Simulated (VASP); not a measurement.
# CsI (Fm-3m) in VASP: further runs

The runs below take CsI through single point, with PBE.

All numbers are computed with VASP 6.6.1; they aren't measurements. Logs are shortened: lines on timing, memory, paths and dates and some standing lists are left out, and cuts for length are marked.

### Step 1. The cell of the first run

Symmetry: Fm-3m, No. 225, cubic system. The conventional cell has a = 7.775 Å, b = 7.775 Å, c = 7.775 Å, α = 90.00°, β = 90.00°, γ = 90.00°. Within 5.1 Å of Cs (site symmetry m-3m) lie 6 I at 3.89 Å. Within 5.1 Å of I (site symmetry m-3m) lie 6 Cs at 3.89 Å.

### Step 2. Single point, PBE (58.76 Å³/atom)

Input file INCAR:

```
SYSTEM = CsI
PREC = Accurate
ENCUT = 500
EDIFF = 1E-6
ISMEAR = 0
SIGMA = 0.02
LREAL = .FALSE.
LASPH = .TRUE.
NELM = 120
ALGO = Normal
ISIF = 2
LWAVE = .FALSE.
LCHARG = .FALSE.
GGA = PE
NBANDS = 15
GGA_COMPAT = .FALSE.
```

Input file KPOINTS:

```
regular mesh
0
G
  6 6 6
  0 0 0
```

Input file POSCAR:

```
CsI
1.0
    0.0000000000      3.8876658030      3.8876658030
    3.8876658030      0.0000000000      3.8876658030
    3.8876658030      3.8876658030      0.0000000000
Cs I
1 1
Direct
    0.0000000000      0.0000000000      0.0000000000
    0.5000000000      0.5000000000      0.5000000000
```

Potentials or basis: VASP PAW PBE potentials, release 64 (Cs_sv, I).

Started as:

```console
> cat potpaw_PBE.64/Cs_sv/POTCAR potpaw_PBE.64/I/POTCAR > POTCAR
> mpirun -np 1 vasp_std > vasp.out
```

OUTCAR:

```text
SYSTEM = CsI
   PREC = Accurate
   ENCUT = 500
   EDIFF = 1E-6
   ISMEAR = 0
   LREAL = .FALSE.
   LASPH = .TRUE.
   NELM = 120
   ISIF = 2
   GGA = PE

 ion  position               nearest neighbor table
   1  0.000  0.000  0.000-
   2  0.500  0.500  0.500-

  LATTYP: Found a face centered cubic cell.
 ALAT       =     7.7753316060

  Lattice vectors:

 A1 = (   0.0000000000,   3.8876658030,   3.8876658030)
 A2 = (   3.8876658030,   0.0000000000,   3.8876658030)
 A3 = (   3.8876658030,   3.8876658030,   0.0000000000)

Analysis of symmetry for initial positions (statically):
=====================================================================
 Subroutine PRICEL returns:
 Original cell was already a primitive cell.

 Routine SETGRP: Setting up the symmetry group for a
 face centered cubic supercell.

 Subroutine GETGRP returns: Found 48 space group operations
 (whereof 48 operations were pure point group operations)
 out of a pool of 48 trial point group operations.

The static configuration has the point symmetry O_h .

Analysis of symmetry for dynamics (positions and initial velocities):
=====================================================================
 Subroutine PRICEL returns:
 Original cell was already a primitive cell.

 Routine SETGRP: Setting up the symmetry group for a
 face centered cubic supercell.

 Subroutine GETGRP returns: Found 48 space group operations
 (whereof 48 operations were pure point group operations)
 out of a pool of 48 trial point group operations.

The dynamic configuration has the point symmetry O_h .

 Subroutine INISYM returns: Found 48 space group operations
 (whereof 48 operations are pure point group operations),
 and found     1 'primitive' translations

----------------------------------------------------------------------------------------

                                     Primitive cell

  volume of cell :     117.5159

  direct lattice vectors                    reciprocal lattice vectors
     0.000000000  3.887665803  3.887665803    -0.128611878  0.128611878  0.128611878
     3.887665803  0.000000000  3.887665803     0.128611878 -0.128611878  0.128611878
     3.887665803  3.887665803  0.000000000     0.128611878  0.128611878 -0.128611878

  length of vectors
     5.497989705  5.497989705  5.497989705     0.222762307  0.222762307  0.222762307

  position of ions in fractional coordinates (direct lattice)
     0.000000000  0.000000000  0.000000000
     0.500000000  0.500000000  0.500000000

  ion indices of the primitive-cell ions
[... 76 lines left out ...]
   PSTRESS=    0.0 pullay stress
   NELECT =      16.0000    total number of electrons
   NUPDOWN=      -1.0000    fix difference up-down
   EMIN   =  10.00;   EMAX   =-10.00  energy-range for DOS
   EFERMI =   0.00;   METHOD = LEGACY
   ISMEAR =     0;   SIGMA  =   0.02  broadening in eV -4-tet -1-fermi 0-gaus
   EFERMI_NEDOS =   21; number of points for ismear=-14 and -15
   IALGO  =     38    algorithm
   IMIX   =      4    mixing-type and parameters
     AMIX     =   0.40;   BMIX     =  1.00
     AMIX_MAG =   1.60;   BMIX_MAG =  1.00
  volume/ion in A,a.u.               =      58.76       396.52
  Fermi-wavevector in a.u.,A,eV,Ry     =   0.842201  1.591530  9.650653  0.709303
  Thomas-Fermi vector in A             =   1.956869
   LORBIT       =      0    0 simple, 1 ext, 2 COOP (PROOUT), +10 PAW based schemes
   GGA     = PE    functional components
   LHFCALC =     F    Hartree Fock is set to
   AEXX    =    0.0000 exact exchange contribution
   IVDW    =     0    specifies the selected vdW correction
   LEPSILON=     F    determine dielectric tensor
   LRPA    =     F    only Hartree local field effects (RPA)
 non-spin polarized calculation
 Gauss-broadening in eV      SIGMA  =   0.02
  energy-cutoff  :      500.00
  volume of cell :      117.52
 maximum number of plane-waves:      2998
   NGX = 21   NGY = 21   NGZ = 21

 number of electron      15.9999996 magnetization

 Free energy of the ion-electron system (eV)
  ---------------------------------------------------
  ext. energy  EPLUGINS =         0.00000000
  ---------------------------------------------------
  free energy    TOTEN  =        -5.50394980 eV

  energy without entropy =       -5.50394980  energy(sigma->0) =       -5.50394980

 E-fermi :  -0.5428     XC(G=0):  -6.7765

 val. band max:       -0.6943456464   @ k =   0.0000   0.0000   0.0000
 cond. band min:       3.2287358524   @ k =   0.0000   0.0000   0.0000
 fundamental gap:      3.9230814988
 Fermi energy:        -0.5427799018

 k-point     1 :       0.0000    0.0000    0.0000
  band No.  band energies     occupation
      1     -20.6294      2.00000
      2     -10.8933      2.00000
      3      -7.4282      2.00000
      4      -7.4282      2.00000
      5      -7.4282      2.00000
      6      -0.6943      2.00000
      7      -0.6943      2.00000
      8      -0.6943      2.00000
      9       3.2287      0.00000
     10       4.9715      0.00000
     11       4.9715      0.00000
     12       4.9715      0.00000
     13       5.5283      0.00000
     14       5.5283      0.00000
[... 257 lines left out ...]
      2     -10.8786      2.00000
      3      -7.5699      2.00000
      4      -7.5201      2.00000
      5      -7.4305      2.00000
      6      -1.0458      2.00000
      7      -0.9580      2.00000
      8      -0.8619      2.00000
      9       4.3592      0.00000
     10       5.7581      0.00000
     11       5.8228      0.00000
     12       6.3705      0.00000
     13       7.1129      0.00000
     14       7.6769      0.00000
     15       8.4980      0.00000

------------------------ aborting loop because EDIFF is reached ----------------------------------------

  FORCE on cell =-STRESS in cart. coord.  units (eV):
  Direction    XX          YY          ZZ          XY          YZ          ZX
  --------------------------------------------------------------------------------------
  -------------------------------------------------------------------------------------
  Total        0.2178874      0.2178874      0.2178874      0.0000000      0.0000000      0.0000000
  in kB        2.9706125      2.9706125      2.9706125      0.0000000      0.0000000      0.0000000
  external PRESSURE =       2.9706125 kB  Pullay stress =       0.0000000 kB

 VOLUME and BASIS-vectors are now :
 -----------------------------------------------------------------------------
  energy-cutoff  :      500.00
  volume of cell :      117.52
      direct lattice vectors                 reciprocal lattice vectors
     0.000000000  3.887665803  3.887665803    -0.128611878  0.128611878  0.128611878
     3.887665803  0.000000000  3.887665803     0.128611878 -0.128611878  0.128611878
     3.887665803  3.887665803  0.000000000     0.128611878  0.128611878 -0.128611878

 POSITION                                       TOTAL-FORCE (eV/Angst)
 -----------------------------------------------------------------------------------
      0.00000      0.00000      0.00000         0.000000     -0.000000     -0.000000
      3.88767      3.88767      3.88767        -0.000000      0.000000      0.000000
 -----------------------------------------------------------------------------------
    total drift:                                0.000000     -0.000000     -0.000000

  FREE ENERGIE OF THE ION-ELECTRON SYSTEM (eV)
  ---------------------------------------------------
  free  energy   TOTEN  =        -5.5039497990 eV

  energy  without entropy=       -5.5039497990  energy(sigma->0) =       -5.50394980
```

stdout:

```text
POSCAR found type information on POSCAR CsI
 POSCAR found :  2 types and       2 ions
 scaLAPACK will be used
 LDA part: xc-table for (Slater+PW92), standard interpolation
 POSCAR, INCAR and KPOINTS ok, starting setup
 FFT: planning ... GRIDC
 FFT: planning ... GRID_SOFT
 FFT: planning ... GRID
 WAVECAR not read
 entering main loop
```

Wall time 23 s (1 thread of Intel Xeon Platinum 8259CL at 2.50GHz (Skylake/Cascade Lake), shared host); peak memory 0.24 GiB.

What came out:

- Free energy: -5.5039 eV
- Pressure: 0.3 GPa
- Band gap on the k mesh: 3.92 eV

Caveat: spin-orbit coupling is left out, which moves the levels of the heavy elements.

### Step 3. Single point, PBE

This run uses another cell than the first one, of 60.58 Å³/atom.

Input file INCAR:

```
PREC = Accurate ; ENCUT = 500
EDIFF = 1E-6 ; ISMEAR = 0
SIGMA = 0.02 ; LREAL = False
LASPH = True ; NELM = 120
ALGO = Normal ; ISIF = 2
LWAVE = False ; LCHARG = False
GGA = PE ; NBANDS = 15
GGA_COMPAT = False
```

Input file KPOINTS:

```
regular mesh
0
Gamma
  6 6 6
```

Input file POSCAR:

```
CsI
1.0
    0.0000000000      3.9273386023      3.9273386023
    3.9273386023      0.0000000000      3.9273386023
    3.9273386023      3.9273386023      0.0000000000
Cs I
1 1
Direct
    0.0000000000      0.0000000000      0.0000000000
    0.5000000000      0.5000000000      0.5000000000
```

Potentials or basis: VASP PAW PBE potentials, release 64 (Cs_sv, I).

Started as:

```console
> cat potpaw_PBE.64/Cs_sv/POTCAR potpaw_PBE.64/I/POTCAR > POTCAR
> mpirun -np 1 vasp_std > vasp.out
```

Run time: 30 s. Hardware: 1 thread of Intel Xeon Platinum 8259CL at 2.50GHz (Skylake/Cascade Lake), shared host; peak memory 0.26 GiB.

Results (log left out):

| Property | Result |
| --- | --- |
| Free energy | -5.5076 eV |
| Pressure | 0.0 GPa |
| Band gap on the k mesh | 3.86 eV |

Levels at points of the mesh, in eV from the valence-band top:
```csv
k point,band 4,band 5,band 6,band 7,band 8,band 9,band 10,band 11,band 12,band 13
"(0.00, 0.00, 0.00)",-6.79,-6.79,0.00,0.00,0.00,3.86,5.67,5.67,5.67,6.20
"(0.50, 0.00, 0.00)",-6.79,-6.75,-0.75,-0.31,-0.31,5.83,6.29,7.31,7.31,8.19
"(0.50, 0.50, 0.00)",-6.85,-6.85,-0.29,-0.10,-0.10,4.50,5.82,6.95,7.29,7.81
```

Caveat: spin-orbit coupling is left out, which moves the levels of the heavy elements.

### Step 4. Single point, PBE

This run uses another cell than the first one, of 59.55 Å³/atom.

Input file INCAR:

```
SYSTEM = CsI
ALGO = Normal
EDIFF = 1E-6
ENCUT = 500
GGA = PE
GGA_COMPAT = .FALSE.
ISIF = 2
ISMEAR = 0
LASPH = .TRUE.
LCHARG = .FALSE.
LREAL = .FALSE.
LWAVE = .FALSE.
NBANDS = 15
NELM = 120
PREC = Accurate
SIGMA = 0.02
```

Input file KPOINTS:

```
k-points
0
G
  6 6 6
  0 0 0
```

Input file POSCAR:

```
CsI
1.0
    0.0000000000      3.9050812520      3.9050812520
    3.9050812520      0.0000000000      3.9050812520
    3.9050812520      3.9050812520      0.0000000000
Cs I
1 1
Direct
    0.0000000000      0.0000000000      0.0000000000
    0.5000000000      0.5000000000      0.5000000000
```

Started as:

```console
> cat potpaw_PBE.64/Cs_sv/POTCAR potpaw_PBE.64/I/POTCAR > POTCAR
> mpirun -np 1 vasp_std > vasp.out
```

Wall time 24 s (1 thread of Intel Xeon Platinum 8259CL at 2.50GHz (Skylake/Cascade Lake), shared host); peak memory 0.24 GiB.

The run converged. Its results:

| Quantity | Value |
| --- | --- |
| Free energy | -5.5063 eV |
| Pressure | 0.2 GPa |
| Band gap on the k mesh | 3.90 eV |

Levels at points of the mesh, in eV from the valence-band top:
| k point | band 6 | band 7 | band 8 | band 9 | band 10 | band 11 |
| --- | --- | --- | --- | --- | --- | --- |
| (0.00, 0.00, 0.00) | 0.00 | 0.00 | 0.00 | 3.90 | 5.67 | 5.67 |
| (0.50, 0.00, 0.00) | -0.77 | -0.33 | -0.33 | 5.86 | 6.34 | 7.35 |
| (0.50, 0.50, 0.00) | -0.30 | -0.10 | -0.10 | 4.48 | 5.87 | 6.98 |

Caveat: spin-orbit coupling is left out, which moves the levels of the heavy elements.

### Step 5. Single point, PBE (62.39 Å³/atom)

This run uses another cell than the first one, of 62.39 Å³/atom.

Input file INCAR:

```
SYSTEM = CsI
PREC = Accurate
ENCUT = 500
EDIFF = 1E-6
ISMEAR = 0
SIGMA = 0.02
LREAL = .FALSE.
LASPH = .TRUE.
NELM = 120
ALGO = Normal
ISIF = 2
LWAVE = .FALSE.
LCHARG = .FALSE.
GGA = PE
NBANDS = 15
GGA_COMPAT = .FALSE.
```

Input file KPOINTS:

```
regular mesh
0
G
  6 6 6
  0 0 0
```

Input file POSCAR:

```
CsI
1.0
    0.0000000000      3.9662256719      3.9662256719
    3.9662256719      0.0000000000      3.9662256719
    3.9662256719      3.9662256719      0.0000000000
Cs I
1 1
Direct
    0.0000000000      0.0000000000      0.0000000000
    0.5000000000      0.5000000000      0.5000000000
```

Started as:

```console
> cat potpaw_PBE.64/Cs_sv/POTCAR potpaw_PBE.64/I/POTCAR > POTCAR
> mpirun -np 1 vasp_std > vasp.out
```

Wall time 30 s (1 thread of Intel Xeon Platinum 8259CL at 2.50GHz (Skylake/Cascade Lake), shared host); peak memory 0.26 GiB.

Results (log left out):

| Property | Result |
| --- | --- |
| Free energy | -5.5055 eV |
| Pressure | -0.2 GPa |
| Band gap on the k mesh | 3.80 eV |

Levels at points of the mesh, in eV from the valence-band top:
| k point | band 4 | band 5 | band 6 | band 7 | band 8 | band 9 | band 10 | band 11 | band 12 | band 13 |
| --- | --- | --- | --- | --- | --- | --- | --- | --- | --- | --- |
| (0.00, 0.00, 0.00) | -6.85 | -6.85 | 0.00 | 0.00 | 0.00 | 3.80 | 5.66 | 5.66 | 5.66 | 6.18 |
| (0.50, 0.00, 0.00) | -6.85 | -6.82 | -0.71 | -0.29 | -0.29 | 5.77 | 6.22 | 7.24 | 7.24 | 8.12 |
| (0.50, 0.50, 0.00) | -6.90 | -6.90 | -0.29 | -0.10 | -0.10 | 4.53 | 5.73 | 6.91 | 7.19 | 7.69 |

Caveat: spin-orbit coupling is left out, which moves the levels of the heavy elements.

### Step 6. Summary

| cell | gap on the mesh (eV) | pressure (GPa) |
| --- | --- | --- |
| a = 5.498 Å, angles 60.0°, 2 atoms | 3.92 | 0.3 |
| a = 5.554 Å, angles 60.0°, 2 atoms | 3.86 | 0.0 |
| a = 5.523 Å, angles 60.0°, 2 atoms | 3.90 | 0.2 |
| a = 5.609 Å, angles 60.0°, 2 atoms | 3.80 | -0.2 |

Alike in all rows: task single point; level PBE; potentials or basis VASP PAW PBE potentials, release 64 (Cs_sv, I); no spin polarisation; k mesh 6 × 6 × 6; cutoff (eV) 500; smearing gaussian 0.02 eV.

Caveats: spin-orbit coupling is left out, which moves the levels of the heavy elements.

Total energies depend on the potentials used, so only differences within one code and one set of settings carry meaning.
